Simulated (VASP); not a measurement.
SnTe: single point with PBE+D3(BJ)

Crystal: SnTe.

```
CELL_PARAMETERS angstrom
0.00000 3.15463 3.15463
3.15463 0.00000 3.15463
3.15463 3.15463 0.00000
ATOMIC_POSITIONS crystal
Sn 0.00000 0.00000 0.00000
Te 0.50000 0.50000 0.50000
```

```json
{
 "Program": "VASP 6.6.1",
 "Task": "single point",
 "Functional": "PBE",
 "Dispersion": "D3(BJ)",
 "Potentials or basis": "VASP PAW PBE potentials, release 64 (Sn_d, Te)",
 "Cutoff": "500 eV",
 "k mesh": "10 × 10 × 10",
 "Occupations": "gaussian, width 0.01 eV",
 "Spin": "no spin polarisation"
}
```

```
Pressure                   : -0.1 GPa
Band gap on the k mesh     : 0.08 eV
Dispersion energy per atom : -0.399 eV
```

Levels at points of the mesh, in eV from the valence-band top:
```
           k point  band 7  band 8  band 9  band 10  band 11  band 12  band 13  band 14
(0.00, 0.00, 0.00)   -4.71   -2.15   -2.15    -2.15     3.33     3.33     3.33     4.74
(0.50, 0.00, 0.00)   -8.33   -1.81   -1.81     0.00     0.08     0.36     0.36     7.76
(0.50, 0.50, 0.00)   -6.48   -5.57   -3.74    -3.74     2.17     4.90     4.90     6.35
```

It took 64 s on 1 thread of Intel(R) Xeon(R) Processor (Emerald Rapids) (shared host), peak memory 0.23 GiB.

Caveat: semilocal functionals underestimate gaps, and a narrow one can read as zero; spin-orbit coupling is left out, which moves the levels of the heavy elements. A k mesh can miss the band edges.
